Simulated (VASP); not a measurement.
# Cd2SO (P6/mmm) in VASP: notebook

Cd2SO is run at these levels: PBE; tasks: single point, relaxation of cell and atoms.

All numbers are computed with VASP 6.6.1; they aren't measurements. Logs are shortened: lines on timing, memory, paths and dates and some standing lists are left out, and cuts for length are marked.

### 1 The cell of the first run

Symmetry: P6/mmm, No. 191, hexagonal system. The conventional cell has a = 4.243 Å, b = 4.243 Å, c = 8.481 Å, α = 90.00°, β = 90.00°, γ = 120.00°. Cd (site symmetry 6mm) has 1 O at 1.95 Å and 1 S at 2.29 Å within 2.6 Å. S (site symmetry 6/mmm) has 2 Cd at 2.29 Å within 3.0 Å. O (site symmetry 6/mmm) has 2 Cd at 1.95 Å within 2.6 Å.

The cell was generated, and may not be a known phase.

### 2 Single point, PBE

INCAR reads:

```
PREC = Accurate
ENCUT = 600
EDIFF = 1E-6
ISMEAR = 0
SIGMA = 0.15
LREAL = F
LASPH = T
NELM = 120
ALGO = Normal
ISIF = 2
LWAVE = F
LCHARG = F
GGA = PE
NBANDS = 26
GGA_COMPAT = F
```

KPOINTS reads:

```
regular mesh
0
Gamma
  5 5 2
```

POSCAR reads:

```
Cd2SO
1.0
    4.2430035500      0.0000000035      0.0000000000
   -2.1215017780      3.6745488609      0.0000000000
    0.0000000000      0.0000000000      8.4806678649
Cd S O
2 1 1
Direct
    0.0000000000      0.0000000000      0.7701128547
    0.0000000000      0.0000000000      0.2298871453
    0.0000000000      0.0000000000      0.5000000000
    0.0000000000      0.0000000000      0.0000000000
```

Potentials or basis: VASP PAW PBE potentials, release 64 (Cd, S, O).

The run is started by

```bash
$ cat potpaw_PBE.64/Cd/POTCAR potpaw_PBE.64/S/POTCAR potpaw_PBE.64/O/POTCAR > POTCAR
$ mpirun -np 1 vasp_std > vasp.out
```

OUTCAR:

```text
PREC = Accurate
   ENCUT = 600
   EDIFF = 1E-6
   ISMEAR = 0
   LREAL = F
   LASPH = T
   NELM = 120
   ISIF = 2
   GGA = PE

 ion  position               nearest neighbor table
   1  0.000  0.000  0.770-   4 1.95   3 2.29
   2  0.000  0.000  0.230-   4 1.95   3 2.29
   3  0.000  0.000  0.500-   1 2.29   2 2.29
   4  0.000  0.000  0.000-   1 1.95   2 1.95

  LATTYP: Found a hexagonal cell.
 ALAT       =     4.2430035500
 C/A-ratio  =     1.9987416378

  Lattice vectors:

 A1 = (   4.2430035500,   0.0000000035,   0.0000000000)
 A2 = (  -2.1215017780,   3.6745488609,   0.0000000000)
 A3 = (   0.0000000000,   0.0000000000,   8.4806678649)

Analysis of symmetry for initial positions (statically):
=====================================================================
 Subroutine PRICEL returns:
 Original cell was already a primitive cell.

 Routine SETGRP: Setting up the symmetry group for a
 hexagonal supercell.

 Subroutine GETGRP returns: Found 24 space group operations
 (whereof 24 operations were pure point group operations)
 out of a pool of 24 trial point group operations.

The static configuration has the point symmetry D_6h.

Analysis of symmetry for dynamics (positions and initial velocities):
=====================================================================
 Subroutine PRICEL returns:
 Original cell was already a primitive cell.

 Routine SETGRP: Setting up the symmetry group for a
 hexagonal supercell.

 Subroutine GETGRP returns: Found 24 space group operations
 (whereof 24 operations were pure point group operations)
 out of a pool of 24 trial point group operations.

The dynamic configuration has the point symmetry D_6h.

 Subroutine INISYM returns: Found 24 space group operations
 (whereof 24 operations are pure point group operations),
 and found     1 'primitive' translations

----------------------------------------------------------------------------------------

                                     Primitive cell

  volume of cell :     132.2231

  direct lattice vectors                    reciprocal lattice vectors
     4.243003550  0.000000003  0.000000000     0.235682103  0.136071126  0.000000000
    -2.121501778  3.674548861  0.000000000    -0.000000000  0.272142251  0.000000000
[... 72 lines left out ...]
   ENCUT  =  600.0 eV  44.10 Ry    6.64 a.u.   8.47  8.47 16.94*2*pi/ulx,y,z
   NELM   =    120;   NELMIN=  2; NELMDL= -5     # of ELM steps
   EDIFF  = 0.1E-05   stopping-criterion for ELM
   LREAL  =      F    real-space projection
   EDIFFG = 0.1E-04   stopping-criterion for IOM
   NSW    =      0    number of steps for IOM
   IBRION =     -1    ionic relax: 0-MD 1-quasi-New 2-CG
   NFREE  =      0    steps in history (QN), initial steepest desc. (CG)
   ISIF   =      2    stress and relaxation
   ISYM   =      2    0-nonsym 1-usesym 2-fastsym
   POTIM  = 0.5000    time-step for ionic-motion
   TEBEG  =    0.0;   TEEND  =   0.0 temperature during run
   PSTRESS=    0.0 pullay stress
   NELECT =      36.0000    total number of electrons
   NUPDOWN=      -1.0000    fix difference up-down
   EMIN   =  10.00;   EMAX   =-10.00  energy-range for DOS
   EFERMI =   0.00;   METHOD = LEGACY
   ISMEAR =     0;   SIGMA  =   0.15  broadening in eV -4-tet -1-fermi 0-gaus
   EFERMI_NEDOS =   21; number of points for ismear=-14 and -15
   IALGO  =     38    algorithm
   IMIX   =      4    mixing-type and parameters
     AMIX     =   0.40;   BMIX     =  1.00
     AMIX_MAG =   1.60;   BMIX_MAG =  1.00
  volume/ion in A,a.u.               =      33.06       223.07
  Fermi-wavevector in a.u.,A,eV,Ry     =   1.061060  2.005112 15.318089  1.125848
  Thomas-Fermi vector in A             =   2.196463
   LORBIT       =      0    0 simple, 1 ext, 2 COOP (PROOUT), +10 PAW based schemes
   GGA     = PE    functional components
   LHFCALC =     F    Hartree Fock is set to
   AEXX    =    0.0000 exact exchange contribution
   IVDW    =     0    specifies the selected vdW correction
   LEPSILON=     F    determine dielectric tensor
   LRPA    =     F    only Hartree local field effects (RPA)
 non-spin polarized calculation
 Gauss-broadening in eV      SIGMA  =   0.15
  energy-cutoff  :      600.00
  volume of cell :      132.22
 maximum number of plane-waves:      4450
 NGX is ok and might be reduce to    36

 number of electron      36.0000001 magnetization

 Free energy of the ion-electron system (eV)
  ---------------------------------------------------
  ext. energy  EPLUGINS =         0.00000000
  ---------------------------------------------------
  free energy    TOTEN  =       -10.43001591 eV

  energy without entropy =      -10.40711239  energy(sigma->0) =      -10.41856415

 E-fermi :  -0.9659     XC(G=0):  -7.3139

 val. band max:       -1.0443708486   @ k =   0.2000   0.0000   0.0000
 cond. band min:      -0.9534838790   @ k =   0.0000   0.0000   0.0000
 fundamental gap:      0.0908869696
 Fermi energy:        -0.9658743274

 k-point     1 :       0.0000    0.0000    0.0000
  band No.  band energies     occupation
      1     -18.0638      2.00000
      2     -12.9530      2.00000
      3     -10.5737      2.00000
      4      -9.3471      2.00000
      5      -9.3471      2.00000
      6      -9.2313      2.00000
[... 279 lines left out ...]
     25       7.3513      0.00000
     26       7.4312      0.00000

------------------------ aborting loop because EDIFF is reached ----------------------------------------

  FORCE on cell =-STRESS in cart. coord.  units (eV):
  Direction    XX          YY          ZZ          XY          YZ          ZX
  --------------------------------------------------------------------------------------
  -------------------------------------------------------------------------------------
  Total        0.4984604      0.4984604      1.0957302      0.0000000     -0.0000000      0.0000000
  in kB        6.0399565      6.0399565     13.2772075      0.0000000     -0.0000000      0.0000000
  external PRESSURE =       8.4523735 kB  Pullay stress =       0.0000000 kB

 VOLUME and BASIS-vectors are now :
 -----------------------------------------------------------------------------
  energy-cutoff  :      600.00
  volume of cell :      132.22
      direct lattice vectors                 reciprocal lattice vectors
     4.243003550  0.000000003  0.000000000     0.235682103  0.136071126  0.000000000
    -2.121501778  3.674548861  0.000000000    -0.000000000  0.272142251  0.000000000
     0.000000000  0.000000000  8.480667865     0.000000000  0.000000000  0.117915242

 POSITION                                       TOTAL-FORCE (eV/Angst)
 -----------------------------------------------------------------------------------
      0.00000      0.00000      6.53107         0.000000     -0.000000     -0.204132
      0.00000      0.00000      1.94960        -0.000000      0.000000      0.204132
      0.00000      0.00000      4.24033         0.000000     -0.000000      0.000000
      0.00000      0.00000      0.00000         0.000000     -0.000000      0.000000
 -----------------------------------------------------------------------------------
    total drift:                                0.000000     -0.000000      0.000000

  FREE ENERGIE OF THE ION-ELECTRON SYSTEM (eV)
  ---------------------------------------------------
  free  energy   TOTEN  =       -10.4300159119 eV

  energy  without entropy=      -10.4071123856  energy(sigma->0) =      -10.41856415
```

stdout:

```text
POSCAR found type information on POSCAR CdS O
 POSCAR found :  3 types and       4 ions
 scaLAPACK will be used
 LDA part: xc-table for (Slater+PW92), standard interpolation
 POSCAR, INCAR and KPOINTS ok, starting setup
 FFT: planning ... GRIDC
 FFT: planning ... GRID_SOFT
 FFT: planning ... GRID
 WAVECAR not read
 entering main loop
```

Run time: 89 s. Hardware: 1 thread of Intel Xeon (Emerald Rapids), shared host; peak memory 0.3 GiB.

What came out:

| Quantity | Value |
| --- | --- |
| Free energy | -10.4300 eV |
| Pressure | 0.8 GPa |
| Largest force | 0.204 eV/Å |
| Band gap on the k mesh | zero (filled and empty bands touch) |

Forces on the atoms (eV/Å):
```
Cd   0.000  0.000 -0.204
Cd   0.000  0.000  0.204
S    0.000  0.000  0.000
O    0.000  0.000  0.000
```

Stress tensor (GPa, compression positive):
```
0.60 0.00 0.00
0.00 0.60 0.00
0.00 0.00 1.33
```

Caveat: the k points lie up to 0.37 Å⁻¹ apart; semilocal functionals underestimate gaps, and a narrow one can read as zero.

### 3 Relaxation of cell and atoms, PBE

This run uses another cell than the first one, of 19.58 Å³/atom.

INCAR reads:

```
ALGO = Normal
EDIFF = 1E-7
EDIFFG = -0.08
ENCUT = 600
GGA = PE
GGA_COMPAT = F
IBRION = 2
ISIF = 3
ISMEAR = 0
LASPH = T
LCHARG = F
LREAL = F
LWAVE = F
NELM = 120
NELMIN = 4
NSW = 36
PREC = Accurate
SIGMA = 0.15
```

KPOINTS reads:

```
k-points
0
Gamma
  4 4 2
```

POSCAR reads:

```
Cd2SO
1.0
    3.6323110900      0.0000000000      0.0000000000
   -1.8161555400      3.1456736800      0.0000000000
    0.0000000000      0.0000000000      6.8543158900
Cd S O
2 1 1
Direct
    0.0000000000      0.0000000000      0.2700034600
    0.0000000000      0.0000000000      0.7299965400
    0.0000000000      0.0000000000      0.0000000000
    0.0000000000      0.0000000000      0.5000000000
```

Potentials or basis: VASP PAW PBE potentials, release 64 (Cd, S, O).

The run is started by

```bash
$ cat potpaw_PBE.64/Cd/POTCAR potpaw_PBE.64/S/POTCAR potpaw_PBE.64/O/POTCAR > POTCAR
$ mpirun -np 1 vasp_std > vasp.out
```

Run time: 14 min. Hardware: 1 thread of Intel Xeon (Emerald Rapids), shared host; peak memory 0.23 GiB.

It converged, with:

* Free energy: -10.3598 eV
* Relaxed volume: 34.95 Å³/atom
* Relaxed cell: a = 4.368 Å, b = 4.368 Å, c = 8.461 Å, α = 90.00°, β = 90.00°, γ = 120.00°
* Space group after relaxing (to 0.1 Å): P6/mmm (No. 191)
* Pressure after relaxing: -0.1 GPa
* Largest force after relaxing: 0.066 eV/Å
* Band gap on the k mesh: zero (filled and empty bands touch)

Forces on the atoms (eV/Å):
```
Cd   0.000  0.000 -0.066
Cd   0.000  0.000  0.066
S    0.000  0.000  0.000
O    0.000  0.000  0.000
```

Stress tensor (GPa, compression positive):
```
-0.25  0.00  0.00
 0.00 -0.25  0.00
 0.00  0.00  0.17
```

Final structure:
```cif
data_structure
_symmetry_space_group_name_H-M 'P 1'
_symmetry_Int_Tables_number 1
_cell_length_a 4.3680
_cell_length_b 4.3680
_cell_length_c 8.4614
_cell_angle_alpha 90.000
_cell_angle_beta 90.000
_cell_angle_gamma 120.000
_cell_volume 139.81
loop_
_atom_site_label
_atom_site_type_symbol
_atom_site_fract_x
_atom_site_fract_y
_atom_site_fract_z
_atom_site_occupancy
Cd1 Cd 0.00000 0.00000 0.26925 1
Cd2 Cd 0.00000 0.00000 0.73075 1
S1 S 0.00000 0.00000 0.00000 1
O1 O 0.00000 0.00000 0.50000 1
```

Levels at points of the mesh, in eV from the Fermi level:
| k point | band 16 | band 17 | band 18 | band 19 | band 20 | band 21 |
| --- | --- | --- | --- | --- | --- | --- |
| (0.00, 0.00, 0.00) | -1.31 | -0.43 | -0.06 | -0.06 | 4.27 | 5.26 |
| (0.50, 0.00, 0.00) | -1.45 | -0.93 | -0.26 | 1.27 | 2.13 | 3.60 |
| (0.00, 0.00, 0.50) | -1.17 | -0.24 | -0.24 | 1.72 | 1.97 | 6.07 |
| (0.50, 0.00, 0.50) | -1.54 | -1.27 | -0.51 | 2.64 | 3.01 | 3.38 |

Caveat: the k points lie up to 0.42 Å⁻¹ apart in the final cell; the volume moved by over 15 % at a fixed basis, so the end points are rough; semilocal functionals underestimate gaps, and a narrow one can read as zero; the relaxation stopped at a loose force limit of 0.08 eV/Å, so its end isn't a converged minimum.

The gap in the log of VASP goes by the Fermi energy; the results here count the filled bands.